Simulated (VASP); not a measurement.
Write the native input for VASP 6.6.1 that does the following.

```
Task                   : single point
Functional             : r2SCAN
Potentials or basis    : VASP PAW PBE potentials, release 64 (Ag)
Cutoff                 : 520 eV
k mesh                 : 20 × 20 × 20
Occupations            : gaussian, width 0.15 eV
Spin                   : no spin polarisation
Dipole correction      : no
Further INCAR settings : ALGO = Normal; EDIFF = 1e-06; NBANDS = 12
```

The system is Ag.

```xyz
1
Lattice="0.0000 2.1248 2.2065 2.1248 0.0000 2.2065 2.1248 2.1248 0.0000" Properties=species:S:1:pos:R:3 pbc="T T T"
Ag    0.0000    0.0000    0.0000
```

This cell differs from its parent crystal: strain +0.040 along x and y, +0.080 along z.

These files were run (other wordings do the same):

POSCAR

```
Ag
1.0
    0.0000000000      2.1248240000      2.2065480000
    2.1248240000      0.0000000000      2.2065480000
    2.1248240000      2.1248240000      0.0000000000
Ag
1
Direct
    0.0000000000      0.0000000000      0.0000000000
```

INCAR.step1

```
PREC = Accurate
ENCUT = 520
ISMEAR = 0
SIGMA = 0.15
LREAL = False
LASPH = True
NELM = 80
NBANDS = 12
GGA = PE
ALGO = Normal
EDIFF = 1E-4
LWAVE = True
LCHARG = False
```

INCAR.step2

```
PREC = Accurate
ENCUT = 520
EDIFF = 1E-6
ISMEAR = 0
SIGMA = 0.15
LREAL = False
LASPH = True
NELM = 80
ALGO = Normal
ISIF = 2
LWAVE = False
LCHARG = False
METAGGA = R2SCAN
LMIXTAU = True
NBANDS = 12
ISTART = 1
```

KPOINTS

```
regular mesh
0
Gamma
  20 20 20
```

Potentials or basis: VASP PAW PBE potentials, release 64 (Ag).

Command:

```console
$ cat potpaw_PBE.64/Ag/POTCAR > POTCAR
$ cp INCAR.step1 INCAR
$ mpirun -np 1 vasp_std > vasp.out
$ cp INCAR.step2 INCAR
$ mpirun -np 1 vasp_std > vasp.out
```

Results of the run:

| Quantity | Value |
| --- | --- |
| Pressure | -9.8 GPa |
| Band gap on the k mesh | zero (an odd number of electrons rules out a gap without spin polarisation) |

Caveat: the cell differs from its parent crystal (strain +0.040 along x and y, +0.080 along z); the cell stands under tension; the PAW data sets were made with another functional, which shifts forces and pressure a little.

Run time: 5.2 min on 1 thread of Oxide Virtual Turin-like Processor, with other jobs on the host, peak memory 0.23 GiB.
